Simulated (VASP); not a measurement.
# In2GeO3 (P-3m1) in VASP: relaxation of cell and atoms with PBE

Aim: the relaxation of cell and atoms of In2GeO3 with PBE.

All numbers are computed with VASP 6.6.1; they aren't measurements. Logs are shortened: lines on timing, memory, paths and dates and some standing lists are left out, and cuts for length are marked.

## (1) The cell of the first run

The structure is trigonal, space group P-3m1 (No. 164). Conventional cell: a = 3.994 Å, b = 3.994 Å, c = 7.149 Å, α = 90.00°, β = 90.00°, γ = 120.00°. In (site symmetry 3m) has 7 O at 2.32 to 2.66 Å within 3.1 Å. Ge (site symmetry -3m) has 6 In at 3.22 Å and 8 O at 3.44 to 3.57 Å and 6 Ge at 3.99 Å within 4.2 Å. O (site symmetry 3m) has 4 In at 2.32 to 2.35 Å and 6 O at 2.53 to 3.09 Å within 3.1 Å. O (site symmetry -3m) has 6 O at 2.53 Å and 6 In at 2.66 Å within 3.3 Å.

The cell was generated, and may not be a known phase.

## (2) Relaxation of cell and atoms, PBE

INCAR

```
SYSTEM = In2GeO3
PREC = Accurate
ENCUT = 1340
EDIFF = 1E-7
ISMEAR = 0
SIGMA = 0.1
LREAL = .FALSE.
LASPH = .TRUE.
NELM = 120
ALGO = Normal
ISIF = 3
LWAVE = .FALSE.
LCHARG = .FALSE.
GGA = PE
IBRION = 2
NSW = 90
EDIFFG = -0.04
GGA_COMPAT = .FALSE.
NELMIN = 4
```

KPOINTS

```
Automatic mesh
0
G
  6 6 4
  0 0 0
```

POSCAR

```
In2GeO3
1.0
    3.9942966500      0.0000000000      0.0000000000
   -1.9971483300      3.4591623700      0.0000000000
    0.0000000000      0.0000000000      7.1492564100
In Ge O
2 1 3
Direct
    0.6666666700      0.3333333300      0.6847193800
    0.3333333300      0.6666666700      0.3152806200
    0.0000000000      0.0000000000      0.0000000000
    0.6666666700      0.3333333300      0.3561005300
    0.3333333300      0.6666666700      0.6438994700
    0.0000000000      0.0000000000      0.5000000000
```

Potentials or basis: VASP PAW PBE potentials, release 64 (In_d, Ge_d, O_h).

Started as:

```
$ cat potpaw_PBE.64/In_d/POTCAR potpaw_PBE.64/Ge_d/POTCAR potpaw_PBE.64/O_h/POTCAR > POTCAR
$ mpirun -np 1 vasp_std > vasp.out
```

OUTCAR:

```text
SYSTEM = In2GeO3
   PREC = Accurate
   ENCUT = 1340
   EDIFF = 1E-7
   ISMEAR = 0
   LREAL = .FALSE.
   LASPH = .TRUE.
   NELM = 120
   ISIF = 3
   GGA = PE
   IBRION = 2
   NSW = 90
   EDIFFG = -0.04
   NELMIN = 4

 ion  position               nearest neighbor table
   1  0.667  0.333  0.685-   5 2.32   5 2.32   5 2.32   4 2.35   6 2.66   6 2.66   6 2.66   3 3.22
                             3 3.22   3 3.22   2 3.51   2 3.51   2 3.51
   2  0.333  0.667  0.315-   4 2.32   4 2.32   4 2.32   5 2.35   6 2.66   6 2.66   6 2.66   3 3.22
                             3 3.22   3 3.22   1 3.51   1 3.51   1 3.51
   3  0.000  0.000  0.000-   1 3.22   2 3.22   1 3.22   2 3.22   1 3.22   2 3.22
   4  0.667  0.333  0.356-   2 2.32   2 2.32   2 2.32   1 2.35
   5  0.333  0.667  0.644-   1 2.32   1 2.32   1 2.32   2 2.35
   6  0.000  0.000  0.500-   1 2.66   2 2.66   1 2.66   2 2.66   1 2.66   2 2.66

  LATTYP: Found a hexagonal cell.
 ALAT       =     3.9942966500
 C/A-ratio  =     1.7898661608

  Lattice vectors:

 A1 = (   3.9942966500,   0.0000000000,   0.0000000000)
 A2 = (  -1.9971483300,   3.4591623700,   0.0000000000)
 A3 = (   0.0000000000,   0.0000000000,   7.1492564100)

Analysis of symmetry for initial positions (statically):
=====================================================================
 Subroutine PRICEL returns:
 Original cell was already a primitive cell.

 Routine SETGRP: Setting up the symmetry group for a
 hexagonal supercell.

 Subroutine GETGRP returns: Found 12 space group operations
 (whereof 12 operations were pure point group operations)
 out of a pool of 24 trial point group operations.

The static configuration has the point symmetry D_3d.

Analysis of symmetry for dynamics (positions and initial velocities):
=====================================================================
 Subroutine PRICEL returns:
 Original cell was already a primitive cell.

 Routine SETGRP: Setting up the symmetry group for a
 hexagonal supercell.

 Subroutine GETGRP returns: Found 12 space group operations
 (whereof 12 operations were pure point group operations)
 out of a pool of 24 trial point group operations.

The dynamic configuration has the point symmetry D_3d.

 Subroutine INISYM returns: Found 12 space group operations
 (whereof 12 operations are pure point group operations),
 and found     1 'primitive' translations

----------------------------------------------------------------------------------------

                                     Primitive cell

  volume of cell :      98.7807
[... 100 lines left out ...]
   IBRION =      2    ionic relax: 0-MD 1-quasi-New 2-CG
   NFREE  =      1    steps in history (QN), initial steepest desc. (CG)
   ISIF   =      3    stress and relaxation
   ISYM   =      2    0-nonsym 1-usesym 2-fastsym
   POTIM  = 0.5000    time-step for ionic-motion
   TEBEG  =    0.0;   TEEND  =   0.0 temperature during run
   PSTRESS=    0.0 pullay stress
   NELECT =      58.0000    total number of electrons
   NUPDOWN=      -1.0000    fix difference up-down
   EMIN   =  10.00;   EMAX   =-10.00  energy-range for DOS
   EFERMI =   0.00;   METHOD = LEGACY
   ISMEAR =     0;   SIGMA  =   0.10  broadening in eV -4-tet -1-fermi 0-gaus
   EFERMI_NEDOS =   21; number of points for ismear=-14 and -15
   IALGO  =     38    algorithm
   IMIX   =      4    mixing-type and parameters
     AMIX     =   0.40;   BMIX     =  1.00
     AMIX_MAG =   1.60;   BMIX_MAG =  1.00
  volume/ion in A,a.u.               =      16.46       111.10
  Fermi-wavevector in a.u.,A,eV,Ry     =   1.370861  2.590552 25.568886  1.879260
  Thomas-Fermi vector in A             =   2.496610
   LORBIT       =      0    0 simple, 1 ext, 2 COOP (PROOUT), +10 PAW based schemes
   GGA     = PE    functional components
   LHFCALC =     F    Hartree Fock is set to
   AEXX    =    0.0000 exact exchange contribution
   IVDW    =     0    specifies the selected vdW correction
   LEPSILON=     F    determine dielectric tensor
   LRPA    =     F    only Hartree local field effects (RPA)
 conjugate gradient relaxation of ions
 non-spin polarized calculation
 Gauss-broadening in eV      SIGMA  =   0.10
  energy-cutoff  :     1340.00
  volume of cell :       98.78
 maximum number of plane-waves:     11088
   NGX = 23   NGY = 23   NGZ = 43

--------------------------------------- Ionic step        1  -------------------------------------------

 number of electron      57.9999999 magnetization

 Free energy of the ion-electron system (eV)
  ---------------------------------------------------
  ext. energy  EPLUGINS =         0.00000000
  ---------------------------------------------------
  free energy    TOTEN  =       -26.11985410 eV

  energy without entropy =      -26.09582207  energy(sigma->0) =      -26.10783809

------------------------ aborting loop because EDIFF is reached ----------------------------------------

  FORCE on cell =-STRESS in cart. coord.  units (eV):
  Direction    XX          YY          ZZ          XY          YZ          ZX
  --------------------------------------------------------------------------------------
  -------------------------------------------------------------------------------------
  Total       -5.6539712     -5.6539712     -4.2084587      0.0000000      0.0000000     -0.0000000
  in kB      -91.7047928    -91.7047929    -68.2592505      0.0000001      0.0000000     -0.0000000
  external PRESSURE =     -83.8896120 kB  Pullay stress =       0.0000000 kB
[... 101 lines left out ...]
  FREE ENERGIE OF THE ION-ELECTRON SYSTEM (eV)
  ---------------------------------------------------
  free  energy   TOTEN  =       -26.6646327666 eV

  energy  without entropy=      -26.6493371397  energy(sigma->0) =      -26.65698495

[... ionic steps 4 to 22 ...]

--------------------------------------- Ionic step       23  -------------------------------------------

 number of electron      58.0000001 magnetization

------------------------ aborting loop because EDIFF is reached ----------------------------------------
[... 75 lines left out ...]
--------------------------------------- Ionic step       25  -------------------------------------------

 number of electron      57.9999998 magnetization

 Free energy of the ion-electron system (eV)
  ---------------------------------------------------
  ext. energy  EPLUGINS =         0.00000000
  ---------------------------------------------------
  free energy    TOTEN  =       -30.19921396 eV

  energy without entropy =      -30.19165887  energy(sigma->0) =      -30.19543641

 E-fermi :   7.2460     XC(G=0): -10.5319

 val. band max:        7.2445085841   @ k =   0.1667   0.1667   0.5000
 cond. band min:       7.2858452286   @ k =   0.1667   0.1667   0.2500
 fundamental gap:      0.0413366445
 Fermi energy:         7.2460268614

 k-point     1 :       0.0000    0.0000    0.0000
  band No.  band energies     occupation
      1     -18.4842      2.00000
      2     -18.4279      2.00000
      3     -18.4279      2.00000
      4     -18.3402      2.00000
      5     -18.3402      2.00000
      6     -13.2199      2.00000
[... 910 lines left out ...]
  FREE ENERGIE OF THE ION-ELECTRON SYSTEM (eV)
  ---------------------------------------------------
  free  energy   TOTEN  =       -30.1992139580 eV

  energy  without entropy=      -30.1916588650  energy(sigma->0) =      -30.19543641

 reached required accuracy - stopping structural energy minimisation
```

Wall time 88 min (1 thread of Intel Xeon 6975P-C (Granite Rapids), shared host); peak memory 0.8 GiB.

What came out:

```
Free energy                           : -30.1992 eV
Relaxed volume                        : 15.77 Å³/atom
Relaxed cell                          : a = 3.315 Å, b = 3.315 Å, c = 9.947 Å, α = 90.00°, β = 90.00°, γ = 120.00°
Space group after relaxing (to 0.1 Å) : P-3m1 (No. 164)
Energy gained by relaxing             : 679.9 meV/atom
Ionic steps                           : 25
Pressure after relaxing               : 0.2 GPa
Largest force after relaxing          : 0.036 eV/Å
Band gap on the k mesh                : zero (bands 29 and 30 overlap by 1.54 eV)
```

Forces on the atoms (eV/Å):
```
In   0.000  0.000 -0.036
In   0.000  0.000  0.036
Ge   0.000  0.000  0.000
O    0.000  0.000 -0.021
O    0.000  0.000  0.021
O    0.000  0.000  0.000
```

The path:
```tsv
step	energy change (eV)	largest force (eV/Å)	pressure (GPa)	volume (Å³)
1	0.0000	1.6861	-8.39	98.78
2	-0.5438	1.7396	4.61	86.96
3	-0.5448	1.7109	4.05	87.31
4	-0.9596	1.5049	3.86	87.40
5	-1.5305	1.5144	3.30	87.63
6	-1.9006	1.5431	-1.44	91.24
7	-2.3052	1.7877	-10.76	101.35
8	-2.3304	1.8055	-8.72	98.60
9	-2.6592	1.7653	-8.41	97.78
10	-3.2209	1.5857	-7.45	94.52
11	-3.5066	1.3934	-4.08	91.12
12	-3.7179	0.7201	5.44	84.90
13	-3.7217	0.8453	3.96	85.67
14	-3.8240	0.5976	3.27	86.69
15	-3.8799	0.6783	2.69	88.07
16	-3.9247	0.4696	-0.03	90.15
17	-3.9347	0.4973	-1.79	91.65
18	-3.9748	0.4529	-1.27	91.64
19	-4.0346	0.3553	0.41	91.61
20	-4.0379	0.3337	0.99	91.59
21	-4.0645	0.2057	0.40	93.04
22	-4.0758	0.1728	-0.42	95.11
23	-4.0762	0.1232	-0.30	94.77
24	-4.0793	0.0453	0.13	94.66
25	-4.0794	0.0360	0.19	94.65
```

Final structure:
```cif
data_structure
_symmetry_space_group_name_H-M 'P 1'
_symmetry_Int_Tables_number 1
_cell_length_a 3.3147
_cell_length_b 3.3147
_cell_length_c 9.9474
_cell_angle_alpha 90.000
_cell_angle_beta 90.000
_cell_angle_gamma 120.000
_cell_volume 94.65
loop_
_atom_site_label
_atom_site_type_symbol
_atom_site_fract_x
_atom_site_fract_y
_atom_site_fract_z
_atom_site_occupancy
In1 In 0.66667 0.33333 0.65002 1
In2 In 0.33333 0.66667 0.34998 1
Ge1 Ge 0.00000 0.00000 0.00000 1
O1 O 0.66667 0.33333 0.25882 1
O2 O 0.33333 0.66667 0.74118 1
O3 O 0.00000 0.00000 0.50000 1
```

Levels at points of the mesh, in eV from the Fermi level:
```csv
k point,band 25,band 26,band 27,band 28,band 29,band 30,band 31,band 32,band 33,band 34
"(0.00, 0.00, 0.00)",-3.67,-3.67,-3.51,-3.51,-1.39,-1.15,1.98,2.02,5.04,5.04
"(0.50, 0.00, 0.00)",-4.49,-4.46,-4.03,-3.57,-2.42,0.84,0.93,2.71,2.86,3.25
"(0.00, 0.00, 0.50)",-3.67,-3.51,-3.50,-3.50,-2.78,0.42,0.65,2.70,5.03,5.03
"(0.50, 0.00, 0.50)",-4.72,-4.50,-3.56,-3.52,-2.69,0.24,1.61,2.86,2.90,3.28
```

Caveat: a cell axis changed by over 15 % at a fixed basis, so the end point is rough; spin-orbit coupling is left out, which moves the levels of the heavy elements.

The gap in the log of VASP goes by the Fermi energy; the results here count the filled bands.